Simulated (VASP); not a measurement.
# Mo2N (R-3m) in VASP: a series of runs, part 2 of 2

VASP 6.6.1. Earlier steps stand in the parts before.

### 4 Single point, LDA

INCAR

```
SYSTEM = Mo2N
PREC = Accurate
ENCUT = 600
EDIFF = 1E-6
ISMEAR = -1
SIGMA = 0.15
LREAL = .False.
LASPH = .True.
NELM = 120
ALGO = Normal
ISIF = 2
LWAVE = .False.
LCHARG = .True.
LELF = .True.
LVHAR = .True.
NBANDS = 24
GGA_COMPAT = .False.
```

KPOINTS

```
Automatic mesh
0
Gamma
  18 18 18
  0 0 0
```

POSCAR

```
Mo2N
1.0
    1.4304202938      0.8258535417      4.8942515413
   -1.4304202938      0.8258535417      4.8942515413
    0.0000000000     -1.6517070834      4.8942515413
Mo N
2 1
Direct
    0.2432228619      0.2432228619      0.2432228619
    0.7567771381      0.7567771381      0.7567771381
    0.0000000000      0.0000000000      0.0000000000
```

Potentials or basis: VASP PAW LDA potentials, release 64 (Mo_sv, N).

On the command line:

```console
$ cat potpaw_LDA.64/Mo_sv/POTCAR potpaw_LDA.64/N/POTCAR > POTCAR
$ mpirun -np 1 vasp_std > vasp.out
```

OUTCAR:

```text
SYSTEM = Mo2N
   PREC = Accurate
   ENCUT = 600
   EDIFF = 1E-6
   ISMEAR = -1
   LREAL = .False.
   LASPH = .True.
   NELM = 120
   ISIF = 2

 ion  position               nearest neighbor table
   1  0.243  0.243  0.243-   3 2.12   3 2.12   3 2.12   2 2.79   2 2.79   2 2.79   2 3.12   2 3.12
                             2 3.12
   2  0.757  0.757  0.757-   3 2.12   3 2.12   3 2.12   1 2.79   1 2.79   1 2.79   1 3.12   1 3.12
                             1 3.12
   3  0.000  0.000  0.000-   2 2.12   2 2.12   1 2.12   1 2.12   2 2.12   1 2.12

  LATTYP: Found a trigonal (rhomboedric) cell.
 ALAT       =     5.1654461994
 COS(alpha) =     0.8466295695

  Lattice vectors:

 A1 = (   1.4304202938,   0.8258535417,   4.8942515413)
 A2 = (  -1.4304202938,   0.8258535417,   4.8942515413)
 A3 = (   0.0000000000,  -1.6517070834,   4.8942515413)

Analysis of symmetry for initial positions (statically):
=====================================================================
 Subroutine PRICEL returns:
 Original cell was already a primitive cell.

 Routine SETGRP: Setting up the symmetry group for a
 trigonal (rhombohedral) supercell.

 Subroutine GETGRP returns: Found 12 space group operations
 (whereof 12 operations were pure point group operations)
 out of a pool of 12 trial point group operations.

The static configuration has the point symmetry D_3d.

Analysis of symmetry for dynamics (positions and initial velocities):
=====================================================================
 Subroutine PRICEL returns:
 Original cell was already a primitive cell.

 Routine SETGRP: Setting up the symmetry group for a
 trigonal (rhombohedral) supercell.

 Subroutine GETGRP returns: Found 12 space group operations
 (whereof 12 operations were pure point group operations)
 out of a pool of 12 trial point group operations.

The dynamic configuration has the point symmetry D_3d.

 Subroutine INISYM returns: Found 12 space group operations
 (whereof 12 operations are pure point group operations),
 and found     1 'primitive' translations

----------------------------------------------------------------------------------------

                                     Primitive cell

  volume of cell :      34.6900

  direct lattice vectors                    reciprocal lattice vectors
     1.430420294  0.825853542  4.894251541     0.349547614  0.201811409  0.068107111
    -1.430420294  0.825853542  4.894251541    -0.349547614  0.201811409  0.068107111
     0.000000000 -1.651707083  4.894251541     0.000000000 -0.403622817  0.068107111

  length of vectors
     5.165446199  5.165446199  5.165446199     0.409328667  0.409328667  0.409328667

  position of ions in fractional coordinates (direct lattice)
     0.243222862  0.243222862  0.243222862
     0.756777138  0.756777138  0.756777138
     0.000000000  0.000000000  0.000000000

  ion indices of the primitive-cell ions
   primitive index   ion index
                 1           1
                 2           2
                 3           3

----------------------------------------------------------------------------------------

 KPOINTS: Automatic mesh

Automatic generation of k-mesh.
 Grid dimensions read from file:
 generate k-points for:   18   18   18

 Generating k-lattice:

  Cartesian coordinates                     Fractional coordinates (reciprocal lattice)
     0.019419312  0.011211745  0.003783728     0.055555556  0.000000000  0.000000000
    -0.019419312  0.011211745  0.003783728     0.000000000  0.055555556  0.000000000
     0.000000000 -0.022423490  0.003783728     0.000000000  0.000000000  0.055555556

  Length of vectors
     0.022740481  0.022740481  0.022740481

  Shift w.r.t. Gamma in fractional coordinates (k-lattice)
     0.000000000  0.000000000  0.000000000

 Subroutine IBZKPT returns following result:
 ===========================================

 Found    580 irreducible k-points:

 Following reciprocal coordinates:
            Coordinates               Weight
  0.000000  0.000000  0.000000      1.000000
  0.055556 -0.000000 -0.000000      6.000000
  0.111111 -0.000000 -0.000000      6.000000
  0.166667 -0.000000  0.000000      6.000000
  0.222222 -0.000000  0.000000      6.000000
  0.277778  0.000000 -0.000000      6.000000
[... 16 lines left out ...]
 -0.277778  0.055556 -0.000000     12.000000
 -0.222222  0.055556  0.000000     12.000000
 [... further k-points ...]
   k-points           NKPTS =    580   k-points in BZ     NKDIM =    580   number of bands    NBANDS=     24
   number of dos      NEDOS =    301   number of ions     NIONS =      3
   total plane-waves  NPLWV =  74088
   dimension x,y,z NGX =    42 NGY =   42 NGZ =   42
   dimension x,y,z NGXF=    84 NGYF=   84 NGZF=   84
   ions per type =               2   1
   NGX,Y,Z   is equivalent  to a cutoff of  13.52, 13.52, 13.52 a.u.
   NGXF,Y,Z  is equivalent  to a cutoff of  27.03, 27.03, 27.03 a.u.
 SYSTEM =  Mo2N
   PREC   = accura    normal or accurate (medium, high low for compatibility)
   ISTART =      0    job   : 0-new  1-cont  2-samecut
   ICHARG =      2    charge: 1-file 2-atom 10-const
   ISPIN  =      1    spin polarized calculation?
   LNONCOLLINEAR =      F non collinear calculations
   LSORBIT =      F    spin-orbit coupling
   LASPH  =      T    aspherical Exc in radial PAW
   ENCUT  =  600.0 eV  44.10 Ry    6.64 a.u.  10.32 10.32 10.32*2*pi/ulx,y,z
   NELM   =    120;   NELMIN=  2; NELMDL= -5     # of ELM steps
   EDIFF  = 0.1E-05   stopping-criterion for ELM
   LREAL  =      F    real-space projection
   EDIFFG = 0.1E-04   stopping-criterion for IOM
   NSW    =      0    number of steps for IOM
   IBRION =     -1    ionic relax: 0-MD 1-quasi-New 2-CG
   NFREE  =      0    steps in history (QN), initial steepest desc. (CG)
   ISIF   =      2    stress and relaxation
   ISYM   =      2    0-nonsym 1-usesym 2-fastsym
   POTIM  = 0.5000    time-step for ionic-motion
   TEBEG  =    0.0;   TEEND  =   0.0 temperature during run
   PSTRESS=    0.0 pullay stress
   NELECT =      33.0000    total number of electrons
   NUPDOWN=      -1.0000    fix difference up-down
   EMIN   =  10.00;   EMAX   =-10.00  energy-range for DOS
   EFERMI =   0.00;   METHOD = LEGACY
   ISMEAR =    -1;   SIGMA  =   0.15  broadening in eV -4-tet -1-fermi 0-gaus
   EFERMI_NEDOS =   21; number of points for ismear=-14 and -15
   IALGO  =     38    algorithm
   IMIX   =      4    mixing-type and parameters
     AMIX     =   0.40;   BMIX     =  1.00
     AMIX_MAG =   1.60;   BMIX_MAG =  1.00
  volume/ion in A,a.u.               =      11.56        78.03
  Fermi-wavevector in a.u.,A,eV,Ry     =   1.610070  3.042591 35.270724  2.592325
  Thomas-Fermi vector in A             =   2.705679
   LORBIT       =      0    0 simple, 1 ext, 2 COOP (PROOUT), +10 PAW based schemes
   GGA     = CA    functional components
   LHFCALC =     F    Hartree Fock is set to
   AEXX    =    0.0000 exact exchange contribution
   IVDW    =     0    specifies the selected vdW correction
   LEPSILON=     F    determine dielectric tensor
   LRPA    =     F    only Hartree local field effects (RPA)
 non-spin polarized calculation
  energy-cutoff  :      600.00
  volume of cell :       34.69
 maximum number of plane-waves:      1170
 NGX is ok and might be reduce to    42

 number of electron      33.0000000 magnetization

 Free energy of the ion-electron system (eV)
  ---------------------------------------------------
  ext. energy  EPLUGINS =         0.00000000
  ---------------------------------------------------
  free energy    TOTEN  =       -34.67565335 eV

  energy without entropy =      -34.54760869  energy(sigma->0) =      -34.61163102

 E-fermi :  13.1921     XC(G=0): -14.0088

 val. band max:       13.1914542802   @ k =  -0.3889   0.1111   0.0556
 cond. band min:      13.1925918643   @ k =  -0.1111   0.3333   0.1111
 fundamental gap:      0.0011375841
 Fermi energy:        13.1921287367

 k-point     1 :       0.0000    0.0000    0.0000
  band No.  band energies     occupation
      1     -47.9108      2.00000
      2     -47.7346      2.00000
      3     -22.7873      2.00000
      4     -21.6886      2.00000
      5     -21.6886      2.00000
      6     -21.6589      2.00000
[... 16 lines left out ...]
     23      17.0439      0.00000
     24      20.0905      0.00000
[... 598 lines left out ...]
      2     -47.6862      2.00000
      3     -22.5412      2.00000
      4     -22.1993      2.00000
      5     -22.1149      2.00000
      6     -21.8156      2.00000
[... 16 lines left out ...]
     23      18.0423      0.00000
     24      23.6445      0.00000

 [... further k-points ...]
[... 5 lines left out ...]
  --------------------------------------------------------------------------------------
  -------------------------------------------------------------------------------------
  Total        0.3075364      0.3075364      0.3071692      0.0000000      0.0000000      0.0000000
  in kB       14.2037456     14.2037456     14.1867849      0.0000000      0.0000000      0.0000000
  external PRESSURE =      14.1980921 kB  Pullay stress =       0.0000000 kB

 VOLUME and BASIS-vectors are now :
 -----------------------------------------------------------------------------
  energy-cutoff  :      600.00
  volume of cell :       34.69
      direct lattice vectors                 reciprocal lattice vectors
     1.430420294  0.825853542  4.894251541     0.349547614  0.201811409  0.068107111
    -1.430420294  0.825853542  4.894251541    -0.349547614  0.201811409  0.068107111
     0.000000000 -1.651707083  4.894251541     0.000000000 -0.403622817  0.068107111

 POSITION                                       TOTAL-FORCE (eV/Angst)
 -----------------------------------------------------------------------------------
      0.00000      0.00000      3.57118        -0.000000     -0.000000     -0.036144
      0.00000      0.00000     11.11157        -0.000000      0.000000      0.036144
      0.00000      0.00000      0.00000         0.000000     -0.000000      0.000000
 -----------------------------------------------------------------------------------
    total drift:                                0.000000      0.000000      0.000000

  FREE ENERGIE OF THE ION-ELECTRON SYSTEM (eV)
  ---------------------------------------------------
  free  energy   TOTEN  =       -34.6756533515 eV

  energy  without entropy=      -34.5476086865  energy(sigma->0) =      -34.61163102
```

OSZICAR:

```text
N       E                     dE             d eps       ncg     rms          rms(c)
DAV:   1     0.378345948664E+03    0.37835E+03   -0.21123E+04 27840   0.161E+03
DAV:   2    -0.265660885110E+02   -0.40491E+03   -0.38927E+03 32672   0.487E+02
DAV:   3    -0.381270271512E+02   -0.11561E+02   -0.11372E+02 30992   0.870E+01
DAV:   4    -0.381936142771E+02   -0.66587E-01   -0.66552E-01 30664   0.680E+00
DAV:   5    -0.381940150482E+02   -0.40077E-03   -0.40077E-03 31360   0.519E-01    0.354E+01
DAV:   6    -0.351582801623E+02    0.30357E+01   -0.10453E+01 31944   0.277E+01    0.795E+00
DAV:   7    -0.347646418315E+02    0.39364E+00   -0.13788E+00 31456   0.110E+01    0.778E+00
DAV:   8    -0.346801116931E+02    0.84530E-01   -0.28002E-01 30552   0.473E+00    0.910E-01
DAV:   9    -0.346761249678E+02    0.39867E-02   -0.16780E-02 30648   0.108E+00    0.521E-01
DAV:  10    -0.346756928166E+02    0.43215E-03   -0.16843E-03 32056   0.416E-01    0.938E-02
DAV:  11    -0.346756510220E+02    0.41795E-04   -0.73073E-05 30960   0.932E-02    0.265E-02
DAV:  12    -0.346756535057E+02   -0.24837E-05   -0.62643E-06 30176   0.217E-02    0.107E-02
DAV:  13    -0.346756533515E+02    0.15422E-06   -0.11082E-06 18376   0.108E-02
   1 F= -.34675653E+02 E0= -.34611631E+02  d E =-.128045E+00
```

stdout:

```text
POSCAR found type information on POSCAR MoN
 POSCAR found :  2 types and       3 ions
 scaLAPACK will be used
 LDA part: xc-table for (Slater(with rela. corr.)+CA(PZ))
 , standard interpolation
 POSCAR, INCAR and KPOINTS ok, starting setup
 FFT: planning ... GRIDC
 FFT: planning ... GRID_SOFT
 FFT: planning ... GRID
 WAVECAR not read
 entering main loop
```

It took 27 min on 1 thread of Oxide Virtual Turin-like, shared host; peak memory 0.58 GiB.

Results:

| Quantity | Value |
| --- | --- |
| Free energy | -34.6757 eV |
| Pressure | 1.4 GPa |
| Largest force | 0.036 eV/Å |
| Band gap on the k mesh | zero (an odd number of electrons rules out a gap without spin polarisation) |

Forces on the atoms (eV/Å):
```
Mo   0.000  0.000 -0.036
Mo   0.000  0.000  0.036
N    0.000  0.000  0.000
```

Levels at points of the mesh, in eV from the Fermi level:
| k point | band 12 | band 13 | band 14 | band 15 | band 16 | band 17 | band 18 | band 19 | band 20 | band 21 |
| --- | --- | --- | --- | --- | --- | --- | --- | --- | --- | --- |
| (0.00, 0.00, 0.00) | -5.43 | -3.91 | -1.77 | -1.60 | -1.60 | -0.32 | 0.47 | 0.47 | 1.06 | 1.06 |
| (0.50, 0.00, 0.00) | -5.53 | -4.35 | -3.06 | -1.29 | -1.01 | -0.45 | 2.95 | 3.00 | 3.08 | 3.63 |
| (0.50, 0.50, 0.00) | -5.90 | -5.11 | -2.74 | -0.76 | 0.31 | 1.60 | 2.24 | 3.16 | 3.43 | 3.66 |
| (0.50, 0.50, 0.50) | -5.20 | -4.21 | -1.94 | -1.55 | -1.55 | -0.40 | -0.40 | 0.45 | 1.10 | 1.10 |

### 5 The runs side by side

| cell | k mesh | smearing | gap on the mesh (eV) | pressure (GPa) | largest force (eV/Å) |
| --- | --- | --- | --- | --- | --- |
| a = 5.172 Å, angles 32.1°, 3 atoms, atomic positions A | 12 × 12 × 12 | gaussian 0.1 eV | none | 1.4 | 0.03 |
| a = 5.167 Å, angles 32.1°, 3 atoms, atomic positions A | 18 × 18 × 18 | gaussian 0.1 eV | none | 1.4 | 0.04 |
| a = 5.165 Å, angles 32.2°, 3 atoms, atomic positions B | 18 × 18 × 18 | fermi-dirac 0.15 eV | none | 1.4 | 0.04 |

Alike in all rows: task single point; level LDA; potentials or basis VASP PAW LDA potentials, release 64 (Mo_sv, N); no spin polarisation; cutoff (eV) 600.

Absolute energies hang on the potentials; compare differences alone.
